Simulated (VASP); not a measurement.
# BeAl15N15 (a cell with a defect) in VASP: notebook

The runs below take BeAl15N15 (a cell with a defect) through single point, with PBE, LDA.

Everything below comes from runs of VASP 6.6.1. Logs are shortened: lines on timing, memory, paths and dates and some standing lists are left out, and cuts for length are marked.

## 1. The cell of the first run

The cell holds a defect, 31 atoms: a = 6.260 Å, b = 6.260 Å, c = 10.035 Å, α = 90.00°, β = 90.00°, γ = 120.00°.

## 2. Single point, PBE

The input, INCAR:

```
PREC = Accurate
ENCUT = 520
EDIFF = 1E-6
ISMEAR = -1
SIGMA = 0.01
LREAL = Auto
LASPH = T
NELM = 120
ALGO = Normal
ISIF = 2
LWAVE = F
LCHARG = F
GGA = PE
NELECT = 120.0
NBANDS = 82
GGA_COMPAT = F
```

The input, KPOINTS:

```
regular mesh
0
Gamma
  1 1 1
```

The input, POSCAR:

```
BeAl15N15
1.0
    6.2595139128      0.0000000578      0.0000000000
   -3.1297570064      5.4208980350      0.0000000000
    0.0000000000      0.0000000000     10.0348065929
Al Be N
15 1 15
Direct
    0.3347751842      0.1678084637      0.1933169236
    0.3298765767      0.1720064209      0.7524968329
    0.1620196548      0.3403787095      0.9966404263
    0.3346892079      0.6638495469      0.2531419219
    0.1462211210      0.7847282805      0.5104470503
    0.3380726874      0.6677725219      0.7502644393
    0.1627355717      0.8250541151      0.9966577391
    0.8386137202      0.1676929341      0.2530730196
    0.7174879540      0.3560200417      0.5104649445
    0.8340397385      0.1638560425      0.7503572920
    0.6773448173      0.3397212533      0.9967739116
    0.8332118852      0.6690072995      0.2482953425
    0.6670452339      0.8351044501      0.5041090770
    0.8302676424      0.6720589099      0.7533673546
    0.6660218636      0.8361284532      1.0024285094
    0.1363254515      0.3655154689      0.5220173944
    0.1672918678      0.3355627649      0.1886154642
    0.3325060378      0.1698273107      0.9483495214
    0.1671199195      0.3340915676      0.6837904057
    0.3272655517      0.6528811656      0.4442255090
    0.1672570198      0.8281672678      0.1920078340
    0.3338892639      0.6702233525      0.9382372739
    0.1695371631      0.8382514760      0.6904560434
    0.8491217931      0.1747737916      0.4441994095
    0.6742901177      0.3349493015      0.1919539796
    0.8319432534      0.1683801430      0.9383820364
    0.6636446968      0.3327172652      0.6904600104
    0.8332490061      0.6687672417      0.4402074250
    0.6679418390      0.8342736883      0.1934460314
    0.8316138329      0.6707678255      0.9407699754
    0.6681513588      0.8339156853      0.6904816250
```

Potentials or basis: VASP PAW PBE potentials, release 64 (Al, Be, N).

Command:

```
> cat potpaw_PBE.64/Al/POTCAR potpaw_PBE.64/Be/POTCAR potpaw_PBE.64/N/POTCAR > POTCAR
> mpirun -np 1 vasp_gam > vasp.out
```

OUTCAR:

```text
PREC = Accurate
   ENCUT = 520
   EDIFF = 1E-6
   ISMEAR = -1
   LREAL = Auto
   LASPH = T
   NELM = 120
   ISIF = 2
   GGA = PE
   NELECT = 120.0

 ion  position               nearest neighbor table
   1  0.335  0.168  0.193-  17 1.82  25 1.84  21 1.84  18 2.46  11 2.71   7 2.71   3 2.72   8 3.16
                             4 3.16  12 3.18  12 3.18   8 3.21   4 3.21
   2  0.330  0.172  0.752-  19 1.89  23 1.91  27 1.91  18 1.97   3 3.05   6 3.08  10 3.08   7 3.09
                            11 3.09  14 3.13  14 3.13  10 3.18   6 3.18   5 3.21   9 3.21
   3  0.162  0.340  0.997-  22 1.88  26 1.88  18 1.91  17 1.93   1 2.72   7 3.03  11 3.03   6 3.04
                            10 3.05   2 3.05   8 3.11   4 3.12  15 3.13  15 3.13  11 3.23   7 3.23
   4  0.335  0.664  0.253-  17 1.89  21 1.90  29 1.90  20 1.92   5 3.09  15 3.09  13 3.10  12 3.10
                             8 3.11   3 3.12   7 3.14   8 3.15  12 3.16   1 3.16   1 3.21
   5  0.146  0.785  0.510-  20 1.83  23 1.83  28 1.85  16 2.60   9 2.68   6 2.94  14 2.99   4 3.09
                            13 3.12  12 3.14  13 3.17   2 3.21
   6  0.338  0.668  0.750-  22 1.89  31 1.89  19 1.93  23 1.93  16 2.83   5 2.94   3 3.04  13 3.05
                             7 3.06  14 3.07   2 3.08  15 3.09  10 3.10  10 3.15   2 3.18  14 3.19
   7  0.163  0.825  0.997-  22 1.86  30 1.88  18 1.93  21 1.96   1 2.71   3 3.03  14 3.04  11 3.04
                             6 3.06   2 3.09  12 3.09  15 3.12   4 3.14  15 3.14  11 3.22   3 3.23
   8  0.839  0.168  0.253-  17 1.90  25 1.90  29 1.90  24 1.92   9 3.09  15 3.09  13 3.10  12 3.11
                             4 3.11   3 3.11  11 3.14   4 3.15  12 3.16   1 3.16   1 3.21
   9  0.717  0.356  0.510-  24 1.83  27 1.83  28 1.85  16 2.60   5 2.68  10 2.94  14 2.99   8 3.09
                            13 3.12  12 3.14  13 3.17   2 3.21
  10  0.834  0.164  0.750-  31 1.89  26 1.89  19 1.93  27 1.93  16 2.83   9 2.94   3 3.05  13 3.05
                            11 3.06  14 3.07   2 3.08  15 3.09   6 3.10   6 3.15   2 3.18  14 3.19
  11  0.677  0.340  0.997-  26 1.86  30 1.88  18 1.93  25 1.96   1 2.71   3 3.03  14 3.04   7 3.04
                            10 3.06   2 3.09  12 3.09  15 3.12   8 3.14  15 3.14   7 3.22   3 3.23
  12  0.833  0.669  0.248-  29 1.87  21 1.90  25 1.90  28 1.93  15 3.06  11 3.09   7 3.09   4 3.10
                             8 3.11  13 3.14   5 3.14   9 3.14   8 3.16   4 3.16   1 3.18   1 3.18
  13  0.667  0.835  0.504-  31 1.87  28 1.91  24 1.94  20 1.94   6 3.05  10 3.05  14 3.06   4 3.10
                             8 3.10   5 3.12   9 3.12  12 3.14   9 3.17   5 3.17
  14  0.830  0.672  0.753-  31 1.87  30 1.88  23 1.94  27 1.94   5 2.99   9 2.99   7 3.04  11 3.04
                            13 3.06  10 3.07   6 3.07  15 3.07   2 3.13   2 3.13   6 3.19  10 3.19
  15  0.666  0.836  0.002-  30 1.90  22 1.91  26 1.91  29 1.92  12 3.06  14 3.07  10 3.09   4 3.09
                             8 3.09   6 3.09   7 3.12  11 3.12   3 3.13   3 3.13  11 3.14   7 3.14
  16  0.136  0.366  0.522-  19 1.66  24 1.77  20 1.77   9 2.60   5 2.60   6 2.83  10 2.83
  17  0.167  0.336  0.189-   1 1.82   4 1.89   8 1.90   3 1.93
  18  0.333  0.170  0.948-   3 1.91   7 1.93  11 1.93   2 1.97   1 2.46
  19  0.167  0.334  0.684-  16 1.66   2 1.89  10 1.93   6 1.93
  20  0.327  0.653  0.444-  16 1.77   5 1.83   4 1.92  13 1.94
  21  0.167  0.828  0.192-   1 1.84  12 1.90   4 1.90   7 1.96
  22  0.334  0.670  0.938-   7 1.86   3 1.88   6 1.89  15 1.91
  23  0.170  0.838  0.690-   5 1.83   2 1.91   6 1.93  14 1.94
  24  0.849  0.175  0.444-  16 1.77   9 1.83   8 1.92  13 1.94
  25  0.674  0.335  0.192-   1 1.84  12 1.90   8 1.90  11 1.96
  26  0.832  0.168  0.938-  11 1.86   3 1.88  10 1.89  15 1.91
  27  0.664  0.333  0.690-   9 1.83   2 1.91  10 1.93  14 1.94
  28  0.833  0.669  0.440-   9 1.85   5 1.85  13 1.91  12 1.93
  29  0.668  0.834  0.193-  12 1.87   4 1.90   8 1.90  15 1.92
  30  0.832  0.671  0.941-  14 1.88  11 1.88   7 1.88  15 1.90
[... 51 lines left out ...]
   TEBEG  =    0.0;   TEEND  =   0.0 temperature during run
   PSTRESS=    0.0 pullay stress
   NELECT =     120.0000    total number of electrons
   NUPDOWN=      -1.0000    fix difference up-down
   EMIN   =  10.00;   EMAX   =-10.00  energy-range for DOS
   EFERMI =   0.00;   METHOD = LEGACY
   ISMEAR =    -1;   SIGMA  =   0.01  broadening in eV -4-tet -1-fermi 0-gaus
   EFERMI_NEDOS =   21; number of points for ismear=-14 and -15
   IALGO  =     38    algorithm
   IMIX   =      4    mixing-type and parameters
     AMIX     =   0.40;   BMIX     =  1.00
     AMIX_MAG =   1.60;   BMIX_MAG =  1.00
  volume/ion in A,a.u.               =      10.98        74.12
  Fermi-wavevector in a.u.,A,eV,Ry     =   1.156365  2.185213 18.193440  1.337180
  Thomas-Fermi vector in A             =   2.292986
   LORBIT       =      0    0 simple, 1 ext, 2 COOP (PROOUT), +10 PAW based schemes
   GGA     = PE    functional components
   LHFCALC =     F    Hartree Fock is set to
   AEXX    =    0.0000 exact exchange contribution
   IVDW    =     0    specifies the selected vdW correction
   LEPSILON=     F    determine dielectric tensor
   LRPA    =     F    only Hartree local field effects (RPA)
 non-spin polarized calculation
  energy-cutoff  :      520.00
  volume of cell :      340.50
 maximum number of plane-waves:      4582
 NGX is ok and might be reduce to    48

 number of electron     119.9999998 magnetization

 Free energy of the ion-electron system (eV)
  ---------------------------------------------------
  ext. energy  EPLUGINS =         0.00000000
  ---------------------------------------------------
  free energy    TOTEN  =      -229.76972263 eV

  energy without entropy =     -229.76972263  energy(sigma->0) =     -229.76972263

 E-fermi :   5.9025     XC(G=0): -10.4258

 val. band max:        5.6118001317   @ k =   0.0000   0.0000   0.0000
 cond. band min:       6.5823376762   @ k =   0.0000   0.0000   0.0000
 fundamental gap:      0.9705375445
 Fermi energy:         5.9024946064

 k-point     1 :       0.0000    0.0000    0.0000
  band No.  band energies     occupation
      1      -9.2711      2.00000
      2      -8.5288      2.00000
      3      -8.3820      2.00000
      4      -7.5286      2.00000
      5      -7.4962      2.00000
      6      -7.3478      2.00000
[... 64 lines left out ...]
     71      11.5824      0.00000
     72      11.6773      0.00000
 [bands above 72 left out]

------------------------ aborting loop because EDIFF is reached ----------------------------------------

  FORCE on cell =-STRESS in cart. coord.  units (eV):
  Direction    XX          YY          ZZ          XY          YZ          ZX
  --------------------------------------------------------------------------------------
  -------------------------------------------------------------------------------------
  Total       -5.0784394     -7.3527489    -34.6720124     -1.9654391      0.5797390     -1.0659543
  in kB      -23.8957132    -34.5970814   -163.1431243     -9.2480319      2.7278611     -5.0156628
  external PRESSURE =     -73.8786396 kB  Pullay stress =       0.0000000 kB

 VOLUME and BASIS-vectors are now :
 -----------------------------------------------------------------------------
  energy-cutoff  :      520.00
  volume of cell :      340.50
      direct lattice vectors                 reciprocal lattice vectors
     6.259513913  0.000000058  0.000000000     0.159756813  0.092235641  0.000000000
    -3.129757006  5.420898035  0.000000000    -0.000000002  0.184471279  0.000000000
     0.000000000  0.000000000 10.034806593     0.000000000  0.000000000  0.099653141

 POSITION                                       TOTAL-FORCE (eV/Angst)
 -----------------------------------------------------------------------------------
      1.57033      0.90967      1.93990         0.159652     -0.107204     -0.191527
      1.52653      0.93243      7.55116         0.134200     -0.068359     -0.556025
     -0.05114      1.84516     10.00109        -0.002600     -0.009056     -0.353083
      0.01730      3.59866      2.54023         0.026873     -0.092609     -0.283394
     -1.54074      4.25393      5.12224        -0.016618      0.001656     -0.373290
      0.02620      3.61993      7.52876         0.132540     -0.058121     -0.499299
[... 23 lines left out ...]
      3.10616      3.63616      9.44044         0.314565     -0.181005      0.407843
      1.57235      4.52057      6.92885        -0.124393      0.064446      0.570144
 -----------------------------------------------------------------------------------
    total drift:                                0.004945      0.002362      0.001318

  FREE ENERGIE OF THE ION-ELECTRON SYSTEM (eV)
  ---------------------------------------------------
  free  energy   TOTEN  =      -229.7697226252 eV

  energy  without entropy=     -229.7697226252  energy(sigma->0) =     -229.76972263
```

Run time: 1.9 min. Hardware: 1 thread of Intel Xeon (Emerald Rapids), shared host; peak memory 0.41 GiB.

What came out:

```
Free energy   : -229.7697 eV
Largest force : 0.846 eV/Å
```

Forces in eV/Å, atoms in the order of the input:
```
Al   0.160 -0.107 -0.192
Al   0.134 -0.068 -0.556
Al  -0.003 -0.009 -0.353
Al   0.027 -0.093 -0.283
Al  -0.017  0.002 -0.373
Al   0.133 -0.058 -0.499
Al  -0.088  0.249 -0.335
Al   0.105  0.019 -0.279
Al  -0.013 -0.001 -0.364
Al   0.100 -0.080 -0.495
Al  -0.253 -0.056 -0.359
Al   0.193 -0.106 -0.257
Al  -0.108  0.058 -0.479
Al   0.046 -0.041 -0.487
Al  -0.140  0.087 -0.633
Be  -0.160  0.092 -0.685
N    0.105 -0.086 -0.066
N    0.187 -0.108  0.818
N   -0.132  0.110  0.573
N    0.276  0.179  0.610
N   -0.159  0.477 -0.005
N    0.068 -0.174  0.392
N   -0.160  0.152  0.677
N   -0.018 -0.322  0.602
N   -0.496 -0.086 -0.002
N    0.193  0.027  0.387
N   -0.200  0.057  0.677
N    0.166 -0.083  0.323
N   -0.137  0.088  0.666
N    0.315 -0.181  0.408
N   -0.124  0.064  0.570
```

Levels at points of the mesh, in eV from the Fermi level:
| k point | band 56 | band 57 | band 58 | band 59 | band 60 | band 61 | band 62 | band 63 | band 64 | band 65 |
| --- | --- | --- | --- | --- | --- | --- | --- | --- | --- | --- |
| (0.00, 0.00, 0.00) | -0.64 | -0.56 | -0.40 | -0.38 | -0.29 | 0.68 | 3.29 | 4.34 | 4.71 | 4.97 |

Caveat: the k points lie up to 1.16 Å⁻¹ apart, too coarse for converged energies, forces and pressures; the cell carries a net charge on a neutralising background, which shifts energy and pressure; the cell is charged against a uniform background, so pressure and absolute levels hang on convention.

## 3. Single point, PBE, collinear spin

The input, INCAR:

```
SYSTEM = BeAl15N15
PREC = Accurate
ENCUT = 520
EDIFF = 1E-6
ISMEAR = -1
SIGMA = 0.01
LREAL = Auto
LASPH = .True.
NELM = 200
ALGO = Normal
ISIF = 2
LWAVE = .False.
LCHARG = .False.
ISPIN = 2
MAGMOM = 0.05 0 0 0 0.01 0 0 0 0.02 0 0 0 0 0.01 0 0.01 0.01 0 0 0 0.02 0.01 0.01 0 0.01 0.01 0.01 0 0.01 0.02 0.01
LORBIT = 11
NUPDOWN = 1.0
GGA = PE
NELECT = 123.0
NBANDS = 86
GGA_COMPAT = .False.
```

The input, KPOINTS:

```
regular mesh
0
Gamma
  1 1 1
  0 0 0
```

The input, POSCAR:

```
BeAl15N15
1.0
    6.2595139128      0.0000000578      0.0000000000
   -3.1297570064      5.4208980350      0.0000000000
    0.0000000000      0.0000000000     10.0348065929
Al Be N
15 1 15
Direct
    0.3367243765      0.1570131251      0.2725939148
    0.3298831222      0.1725863830      0.7448238861
    0.1687555552      0.3311935487      1.0029914753
    0.3323345876      0.6563602771      0.2559639475
    0.1672132850      0.8454110700      0.4901519804
    0.3310960604      0.6686127393      0.7457528046
    0.1680869334      0.8329420817      1.0008761511
    0.8420571638      0.1659538586      0.2562694222
    0.6569911332      0.3335740584      0.4921412307
    0.8326265811      0.1697615432      0.7464450525
    0.6658075634      0.3309180875      1.0014170409
    0.8343718731      0.6626571122      0.2527779036
    0.6655541216      0.8342551350      0.4996887778
    0.8331348169      0.6693568403      0.7471222842
    0.6663862349      0.8328778074      1.0008928053
    0.1329884627      0.3680641215      0.5156314217
    0.1749384091      0.3239843019      0.1933134995
    0.3320813196      0.1671977750      0.9369971077
    0.1641296993      0.3364944107      0.6831251203
    0.3224281413      0.6555807634      0.4450216786
    0.1691487248      0.8230277415      0.1894784176
    0.3317770626      0.6658002899      0.9383051726
    0.1679204026      0.8389147972      0.6859641058
    0.8448759741      0.1774517512      0.4451906211
    0.6710359741      0.3256764829      0.1908521821
    0.8339203775      0.1677841018      0.9388394369
    0.6648450087      0.3350688575      0.6872536965
    0.8297714722      0.6690378886      0.4402073201
    0.6687652467      0.8293543747      0.1916523197
    0.8321687584      0.6672339680      0.9389643370
    0.6664824180      0.8345432373      0.6904420189
```

Potentials or basis: VASP PAW PBE potentials, release 64 (Al, Be, N).

Command:

```
> cat potpaw_PBE.64/Al/POTCAR potpaw_PBE.64/Be/POTCAR potpaw_PBE.64/N/POTCAR > POTCAR
> mpirun -np 1 vasp_gam > vasp.out
```

It took 4.2 min on 1 thread of Intel Xeon 8481C, shared host; peak memory 0.55 GiB.

The run converged. Its results:

| Item | Value |
| --- | --- |
| Free energy | -207.6338 eV |
| Largest force | 2.608 eV/Å |
| Net moment | 1.00 μB per cell |
| Site moments | Al +0.09, +0.00, -0.00, +0.01, +0.03 (each value once); Be +0.01; N +0.01, +0.00, -0.00, +0.02 (each value once) μB |
| Valence electrons inside the program's atomic spheres | Al 0.78, 0.77, 0.79 (each value once); Be 1.11; N 3.86, 3.87, 3.82, 3.85, 3.88, 3.89 (each value once) |

Forces in eV/Å, atoms in the order of the input:
```
Al  -0.281  0.066 -2.592
Al   0.211 -0.116 -1.098
Al  -0.348  0.202 -0.595
Al   0.031 -0.104 -0.991
Al   0.878  0.307  1.636
Al  -0.380 -0.338 -0.180
Al  -0.157 -0.261 -0.686
Al   0.173 -0.037 -0.956
Al   0.214 -0.910  1.744
Al   0.104  0.512 -0.225
Al   0.127  0.257 -0.721
Al   0.209 -0.052 -1.589
Al  -0.756  0.449  0.216
Al   0.577 -0.346 -0.004
Al  -0.066  0.026 -0.734
Be   0.022 -0.045  0.256
N   -0.293  0.169  0.541
N    0.234 -0.120  0.506
N   -0.441  0.278  0.377
N    0.726  0.427  0.120
N   -0.287 -0.174  0.851
N    0.442  0.109  0.513
N   -0.355 -0.328  0.304
N    0.031 -0.773  0.123
N   -0.098  0.395  0.964
N    0.102 -0.368  0.607
N    0.092  0.408  0.333
N   -0.394  0.203 -0.192
N   -0.185  0.104  0.877
N   -0.151  0.066  0.683
N    0.020 -0.007 -0.087
```

Caveat: the k points lie up to 1.16 Å⁻¹ apart, too coarse for converged energies, forces and pressures; the cell carries a net charge on a neutralising background, which shifts energy and pressure; the cell is charged against a uniform background, so pressure and absolute levels hang on convention; the total moment is fixed, so each spin has its own Fermi level and the state may be an excited one.

## 4. Single point, LDA

The input, INCAR:

```
SYSTEM = BeAl15N15
PREC     = Accurate       ! precision mode
ENCUT    = 520            ! plane-wave cutoff, eV
EDIFF    = 1E-6           ! SCF threshold, eV
ISMEAR   = -1             ! smearing method
SIGMA    = 0.01           ! smearing width, eV
LREAL    = Auto         
LASPH    = .TRUE.         ! aspherical terms in the spheres
NELM     = 120            ! most SCF steps
ALGO     = Normal         ! electronic algorithm
ISIF     = 2              ! what is computed and relaxed
LWAVE    = .FALSE.        ! write WAVECAR
LCHARG   = .FALSE.        ! write CHGCAR
GGA      = CA             ! functional
NBANDS   = 82             ! bands
GGA_COMPAT= .FALSE.
```

The input, KPOINTS:

```
Automatic mesh
0
Gamma
  1 1 1
  0.25 0.25 0.25
```

The input, POSCAR:

```
BeAl15N15
1.0
    6.2595139128      0.0000000578      0.0000000000
   -3.1297570064      5.4208980350      0.0000000000
    0.0000000000      0.0000000000     10.0348065929
Al Be N
15 1 15
Direct
    0.3383271375      0.1609527868      0.2535734152
    0.3285913152      0.1708158527      0.7449645432
    0.1669681831      0.3323008845      0.9995529478
    0.3338829355      0.6583911993      0.2541862473
    0.1707765476      0.8327267466      0.4954392159
    0.3316526113      0.6668392601      0.7466888273
    0.1672675783      0.8336169026      0.9993052958
    0.8412069453      0.1653359257      0.2542387764
    0.6651405457      0.3277252160      0.4951102623
    0.8317193258      0.1674193211      0.7465544397
    0.6655145462      0.3319554155      0.9992668753
    0.8343395731      0.6646408878      0.2505506988
    0.6674803641      0.8318367710      0.5006740098
    0.8317536705      0.6677436010      0.7475432587
    0.6658200380      0.8333015080      0.9995308199
    0.1345850456      0.3638685666      0.5161039107
    0.1734758297      0.3268268069      0.1906437778
    0.3316029627      0.1677032482      0.9371426987
    0.1633637064      0.3348723966      0.6826271638
    0.3266243711      0.6518085434      0.4433288135
    0.1694792162      0.8273174300      0.1914741270
    0.3310058813      0.6671598943      0.9384478593
    0.1675255755      0.8368938443      0.6857061332
    0.8471315708      0.1725093732      0.4432793849
    0.6716486170      0.3290188096      0.1915438711
    0.8321939966      0.1684127219      0.9384349761
    0.6628661864      0.3326920036      0.6855386895
    0.8342076319      0.6652368414      0.4401494059
    0.6689183042      0.8303868339      0.1909307755
    0.8321471070      0.6672188071      0.9389873691
    0.6662757869      0.8328448207      0.6899583167
```

Potentials or basis: VASP PAW LDA potentials, release 64 (Al, Be, N).

Command:

```
> cat potpaw_LDA.64/Al/POTCAR potpaw_LDA.64/Be/POTCAR potpaw_LDA.64/N/POTCAR > POTCAR
> mpirun -np 1 vasp_std > vasp.out
```

Run time: 7 min. Hardware: 1 thread of Intel Xeon 8481C, shared host; peak memory 0.39 GiB.

It converged, with:

| Item | Value |
| --- | --- |
| Free energy | -250.3510 eV |
| Pressure | -10.2 GPa |
| Largest force | 0.378 eV/Å |
| Band gap on the k mesh | 2.87 eV |

Forces on the atoms (eV/Å):
```
Al   0.143 -0.092 -0.234
Al   0.125 -0.065  0.057
Al  -0.103  0.060 -0.003
Al   0.099 -0.052  0.036
Al   0.212 -0.191  0.140
Al   0.096 -0.042 -0.003
Al  -0.118  0.045  0.000
Al   0.101 -0.045  0.015
Al   0.296 -0.050  0.149
Al   0.098 -0.060  0.022
Al  -0.082  0.080  0.013
Al   0.113 -0.075 -0.103
Al  -0.185  0.094  0.026
Al   0.136 -0.061  0.022
Al  -0.092  0.071  0.005
Be  -0.312  0.193 -0.093
N   -0.165  0.038  0.088
N    0.154 -0.092 -0.001
N   -0.138  0.122 -0.028
N    0.012 -0.024  0.075
N   -0.125  0.103 -0.035
N    0.176 -0.118 -0.009
N   -0.163  0.025  0.022
N    0.024  0.000  0.081
N   -0.146  0.110 -0.047
N    0.179 -0.110 -0.011
N   -0.131  0.061  0.026
N   -0.055  0.001 -0.188
N   -0.158  0.091  0.020
N    0.154 -0.097 -0.009
N   -0.144  0.079 -0.032
```

Stress tensor (GPa, compression positive):
```
 -9.92  -1.72  -1.06
 -1.72 -11.90   0.61
 -1.06   0.61  -8.80
```

Levels at points of the mesh, in eV from the valence-band top:
```
           k point  band 59  band 60  band 61  band 62  band 63  band 64
(0.25, 0.25, 0.25)    -1.49    -1.28     0.00     2.87     3.63     3.91
```

Caveat: the k points lie up to 0.58 Å⁻¹ apart.
